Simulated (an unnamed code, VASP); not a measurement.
# Bi2Se3 in VASP and in the unnamed code

```
Bi Se
1.0
    -2.54040    2.54040    6.29513
     2.54040   -2.54040    6.29513
     2.54040    2.54040   -6.29513
Bi Se
2 3
Cartesian
  2.5404 0.0000 5.1937
  0.0000 2.5404 5.1937
  0.0000 2.5404 1.5947
  2.5404 0.0000 1.5947
  0.0000 0.0000 2.0490
```

Alike in both runs: task relaxation of cell and atoms; functional PBE; k mesh 10 × 10 × 10; occupations gaussian, width 0.01 eV; no spin polarisation.

|  | VASP | unnamed code |
| --- | --- | --- |
| version | VASP 6.6.1 | unnamed code |
| potentials or method | VASP PAW PBE potentials, release 64 (Bi_d, Se) | scalar-relativistic, plane waves, PAW |
| plane-wave cutoff (eV) | 500 | 420 |
| valence electrons in the cell | 48 | 78 |

```csv
,VASP,unnamed code,unnamed code less VASP
"gap on the k mesh at the Fermi level, each at its own relaxed structure (eV)",none,none,-
relaxed volume (Å³/atom),32.37,32.36,-0.017
relaxed length of the cell vector where the two differ most in proportion (Å),7.237,7.233,-0.0039
```

A gap of «none» marks a metal or a gap that the smearing closes. VASP's potentials hold 48 valence electrons a cell and the unnamed code's 78, so a difference there can come from the potentials and not from the codes.

Spin-orbit coupling is off throughout.

How long it took:

|  | VASP | unnamed code |
| --- | --- | --- |
| wall time | not given | 222 s |
| run on | 1 core | 1 thread |
| processor | Intel Xeon Platinum 8259CL (Skylake/Cascade Lake) | Intel Xeon Platinum 8488C (Sapphire Rapids) |
| launch command | `mpirun -np 1 vasp_std > vasp.out` | `dft run input.yaml --threads 1 --pin off --max-ram 2560MiB --backend cpu --events-out ev --progress --plain --runs-dir out` |

Each time is that of a single run on a shared host, so it is rough. The unnamed code's time covers its whole relaxation, of 4 steps. The unnamed code was a development build. These times show the scale of the cost.
